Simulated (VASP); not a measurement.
Set up this calculation in VASP 6.6.1, as the native input.

| Item | Value |
| --- | --- |
| Task | single point |
| Functional | PBE |
| Potentials or basis | VASP PAW PBE potentials, release 64 (Mg, Ge_d, Sb) |
| Cutoff | 600 eV |
| k mesh | 6 × 6 × 6 |
| Occupations | fermi-dirac, width 0.02 eV |
| Spin | no spin polarisation |
| Dipole correction | no |
| Further INCAR settings | ALGO = Normal; EDIFF = 1e-06; NBANDS = 21 |

The structure of MgGeSb2 lies in POSCAR:

```
MgGeSb2
1.0
    2.3035546791      1.3299579141      7.5916502869
   -2.3035546791      1.3299579141      7.5916502869
    0.0000000000     -2.6599158281      7.5916502869
Mg Ge Sb
1 1 2
Direct
    1.0052006869      0.0052006869      0.0052006869
    0.4939006167      0.4939006167      0.4939006167
    0.3762122640      0.3762122640      0.3762122640
    0.8746864324      0.8746864324      0.8746864324
```

One way to write it, as run:

INCAR

```
SYSTEM = MgGeSb2
PREC = Accurate
ENCUT = 600
EDIFF = 1E-6
ISMEAR = -1
SIGMA = 0.02
LREAL = .FALSE.
LASPH = .TRUE.
NELM = 120
ALGO = Normal
ISIF = 2
LWAVE = .FALSE.
LCHARG = .FALSE.
GGA = PE
NBANDS = 21
GGA_COMPAT = .FALSE.
```

KPOINTS

```
Automatic mesh
0
G
  6 6 6
  0 0 0
```

Potentials or basis: VASP PAW PBE potentials, release 64 (Mg, Ge_d, Sb).

The run is started by

```console
$ cat potpaw_PBE.64/Mg/POTCAR potpaw_PBE.64/Ge_d/POTCAR potpaw_PBE.64/Sb/POTCAR > POTCAR
$ mpirun -np 1 vasp_std > vasp.out
```

It gave:

```yaml
Pressure: -1.9 GPa
Largest_force: 0.090 eV/Å
Band_gap_on_the_k_mesh: zero (bands 13 and 14 overlap by 0.56 eV)
```

Caveat: spin-orbit coupling is left out, which moves the levels of the heavy elements.

Run time: 7.5 min on 1 thread of Intel Xeon 8259CL, with other jobs on the host, peak memory 0.62 GiB.
